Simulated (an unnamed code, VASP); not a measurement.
## Ta in VASP and in the unnamed code

```
Ta
1.0
     1.67184   -2.34845    0.00000
     1.67184    2.34845    0.00000
     0.00000    0.00000    4.67113
Ta
2
Direct
  0.00000 0.50000 0.25004
  0.50000 0.00000 0.74996
```

Alike in both runs: functional PBE; k mesh 6 × 6 × 4; occupations gaussian, width 0.1 eV; no spin polarisation.

The unnamed code relaxed the structure, and its values are those at the end. VASP's run is a single point on that final structure, the one shown.

|  | VASP | unnamed code |
| --- | --- | --- |
| version | VASP 6.6.1 | unnamed code |
| potentials or method | VASP PAW PBE potentials, release 64 (Ta_pv), cutoff 520 eV | scalar-relativistic, plane waves, PAW |
| valence electrons in the cell | 22 | 26 |

```csv
,VASP,unnamed code,unnamed code less VASP
gap on the k mesh at the Fermi level (eV),none,none,-
pressure (GPa),0.1,0.0,-0.06
```

A gap of «none» marks a metal or a gap that the smearing closes. With one functional, cell and mesh, what is left measures potentials, basis and numerics. VASP's potentials hold 22 valence electrons a cell and the unnamed code's 26, so a difference there can come from the potentials and not from the codes.

The k mesh is coarse, so the values compare programs but aren't converged. Neither program's run includes spin-orbit coupling.

Time and hardware:

|  | VASP | unnamed code |
| --- | --- | --- |
| wall time | not given | 5.9 s |
| run on | 1 core | 2 threads |
| processor | Intel Xeon 6975P-C (Granite Rapids) | Arm Neoverse V1 |
| launch command | `mpirun -np 1 vasp_std > vasp.out` | `dft run input.yaml --threads 2 --pin off --max-ram 5120MiB --backend cpu --events-out ev --progress --plain --runs-dir out` |

Each run was timed once on a shared host, so it is rough. The unnamed code's time covers its whole relaxation, of 6 steps. The unnamed code was a development build. These times show the scale of the cost.
